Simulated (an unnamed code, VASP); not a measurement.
## One calculation of SiC, two programs

The input POSCAR:

```
SiC
1.0
    3.0759982064      0.0000000000      0.0000000000
   -1.5379991032      2.6638925888      0.0000000000
    0.0000000000      0.0000000000      5.0480000000
Si C
2 2
Direct
    0.2970733944      0.6401225491     -0.0198098257
    0.6666666667      0.3333333333      0.5000000000
    0.3333333333      0.6666666667      0.3850000000
    0.6666666667      0.3333333333      0.8850000000
```

The input INCAR.step1:

```
SYSTEM = SiC
PREC = Accurate ; ENCUT = 520
ISMEAR = 0 ; SIGMA = 0.05
LREAL = .False. ; LASPH = .True.
NELM = 80 ; NBANDS = 16
GGA = PE ; ALGO = Normal
EDIFF = 1E-4 ; LWAVE = .True.
LCHARG = .False.
```

INCAR.step2

```
SYSTEM = SiC
PREC = Accurate ; ENCUT = 520
EDIFF = 1E-6 ; ISMEAR = 0
SIGMA = 0.05 ; LREAL = .False.
LASPH = .True. ; NELM = 80
ALGO = Normal ; ISIF = 2
LWAVE = .False. ; LCHARG = .False.
METAGGA = R2SCAN ; LMIXTAU = .True.
NBANDS = 16 ; ISTART = 1
```

Contents of KPOINTS:

```
Automatic mesh
0
Gamma
  12 12 6
  0 0 0
```

Input for the unnamed code:

```yaml
crystal:
  lattice:
    - [3.0759982064, 0.0, 0.0]
    - [-1.5379991032, 2.6638925888, 0.0]
    - [0.0, 0.0, 5.048]
  atoms:
    - { symbol: Si, position: [0.2970733944, 0.6401225491, -0.0198098257] }
    - { symbol: Si, position: [0.6666666667, 0.3333333333, 0.5] }
    - { symbol: C, position: [0.3333333333, 0.6666666667, 0.385] }
    - { symbol: C, position: [0.6666666667, 0.3333333333, 0.885] }
basis:
  ecutwfc: 500
kpoints:
  mp_grid: { grid: [12, 12, 6] }
hamiltonian:
  xc: r2scan
scf:
  occupations: { method: gaussian, width: 0.05 }
output:
  forces: true
  stress: true
  eigenvalues: true
```

Alike in both runs: task single point; functional r2SCAN; k mesh 12 × 12 × 6; occupations gaussian, width 0.05 eV; no spin polarisation.

|  | VASP | unnamed code |
| --- | --- | --- |
| version | VASP 6.6.1 | unnamed code |
| potentials or method | VASP PAW PBE potentials, release 64 (Si, C) | scalar-relativistic, plane waves, PAW |
| plane-wave cutoff (eV) | 520 | 500 |
| valence electrons in the cell | 16 | 16 |

The unnamed code gave:

- gap on the k mesh at the Fermi level (eV): 2.54
- least direct gap on the mesh (eV): 4.52
- pressure (GPa): 2.1
- traceless stress, the component that is largest in VASP (GPa): 6.18
- rms of the force components (eV/Å): 1.528

What did VASP give for the same quantities?

gap on the k mesh at the Fermi level (eV): 2.55; least direct gap on the mesh (eV): 4.53; pressure (GPa): 1.9; traceless stress, the component that is largest in VASP (GPa): 6.11; rms of the force components (eV/Å): 1.524.

VASP's potentials were made for PBE, not for r2SCAN. Atom by atom the forces differ by 0.004 eV/Å (rms over components). With one functional, cell and mesh, what is left measures potentials, basis and numerics.

Cost of the runs:

- unnamed code: 39 s of wall time on 1 thread of an Intel Xeon Platinum 8488C (Sapphire Rapids), started by `dft run input.yaml --threads 1 --pin off --max-ram 2560MiB --backend cpu --events-out ev --progress --plain --runs-dir out`.

Each time is that of a single run on a shared host, so it is rough. A time includes anything else that the run computed. The unnamed code was a development build. These times show the scale of the cost.
